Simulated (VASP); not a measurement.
Runs of VASP 6.6.1 on BN. The structure is that of space group P6_3/mmc (No. 194), or close to it. The cells are those of the table. 

```tsv
task	cell	gap on the mesh (eV)	pressure (GPa)	relaxed volume (Å³/atom)
relaxation of cell and atoms	relaxed from a = 2.512, b = 2.512, c = 8.475 Å, angles 90.0, 90.0, 120.0°, 4 atoms	4.50	0.0	(a)
single point	a = 2.512, b = 2.512, c = 8.475 Å, angles 90.0, 90.0, 120.0°, 4 atoms	4.37	-0.1	-
single point	a = 2.512, b = 2.512, c = 8.223 Å, angles 90.0, 90.0, 120.0°, 4 atoms	4.43	0.0	-
relaxation of shape and atoms at fixed volume	relaxed from a = 2.487, b = 2.487, c = 8.390 Å, angles 90.0, 90.0, 120.0°, 4 atoms	4.43	-0.2	(b)
```

Alike in all rows: level PBE; potentials or basis VASP PAW PBE potentials, release 64 (B, N); no spin polarisation; k mesh 12 × 12 × 4; cutoff (eV) 600; smearing gaussian 0.02 eV.

**Question.** Fill in the values left out.

**Answer.** (a) 10.72; (b) 11.23.

Caveats: this functional lacks dispersion, which binds layers or chains, so the pressure and a relaxed spacing across them are unreliable.

A k mesh can miss the band edges.

Wall time of the runs with 4 atoms in the input: PBE single point (2 runs), 28 to 39 s each; PBE cell relaxation (2 runs), 82 s to 5.5 min each. They ran on one MPI rank of Intel Xeon (Emerald Rapids) or Intel Xeon 8481C. This isn't a like-for-like benchmark. The hosts were shared with other jobs, which can slow a run.
